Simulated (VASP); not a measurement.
PdO2F6: single point with PBE

The system is PdO2F6.

```xyz
9
Lattice="4.9145 0.0000 0.0000 -1.0330 4.8300 0.0000 -0.0601 -1.0139 4.8781" Properties=species:S:1:pos:R:3 pbc="T T T"
F    -0.4224    3.0162    3.3142
F     4.2438    0.7998    1.5639
F     0.5056    4.3980    0.9883
F     3.3157   -0.5820    3.8898
F     0.7343    0.6320    4.4396
F     3.0871    3.1841    0.4385
Pd    0.0000    0.0000    0.0000
O     2.1749    1.5040    2.7005
O     1.6465    2.3121    2.1776
```

```json
{
  "Program": "VASP 6.6.1",
  "Task": "single point",
  "Functional": "PBE",
  "Potentials or basis": "VASP PAW PBE potentials, release 64 (F, Pd_sv_GW, O)",
  "Cutoff": "700 eV",
  "k mesh": "4 × 4 × 4, shifted",
  "Occupations": "gaussian, width 0.0397 eV",
  "Spin": "no spin polarisation"
}
```

| Item | Value |
| --- | --- |
| Pressure | 7.1 GPa |
| Largest force | 8.323 eV/Å |
| Band gap on the k mesh | 0.01 eV (least direct gap 0.02 eV) |

Forces in eV/Å, atoms in the order of the input:
```
F    0.192 -0.245 -0.491
F   -0.192  0.245  0.491
F    0.420 -0.075  0.227
F   -0.420  0.075 -0.227
F    0.279  0.562 -0.122
F   -0.279 -0.562  0.122
Pd   0.000  0.000  0.000
O    3.899 -6.322  3.755
O   -3.899  6.322 -3.755
```

Stress tensor (GPa, compression positive):
```
 5.56 -5.19  3.09
-5.19 10.94 -4.74
 3.09 -4.74  4.67
```

Levels at points of the mesh, in eV from the valence-band top:
```tsv
k point	band 34	band 35	band 36	band 37	band 38	band 39
(0.00, 0.12, 0.12)	-0.49	-0.36	-0.07	0.06	0.22	2.64
```

Wall time 7.8 min on 1 thread of Intel(R) Xeon(R) Platinum 8259CL CPU @ 2.50GHz (Skylake/Cascade Lake), with other jobs on the host, peak memory 0.47 GiB.

Caveat: the standard files for N, O and F lose accuracy on very short bonds; the stress differs along the axes, from 5 to 11 GPa; a shifted mesh leaves out Γ, where band edges can lie; forces of over 1 eV/Å act on the atoms, so gaps and moduli don't describe the material at rest. A k mesh can miss the band edges.
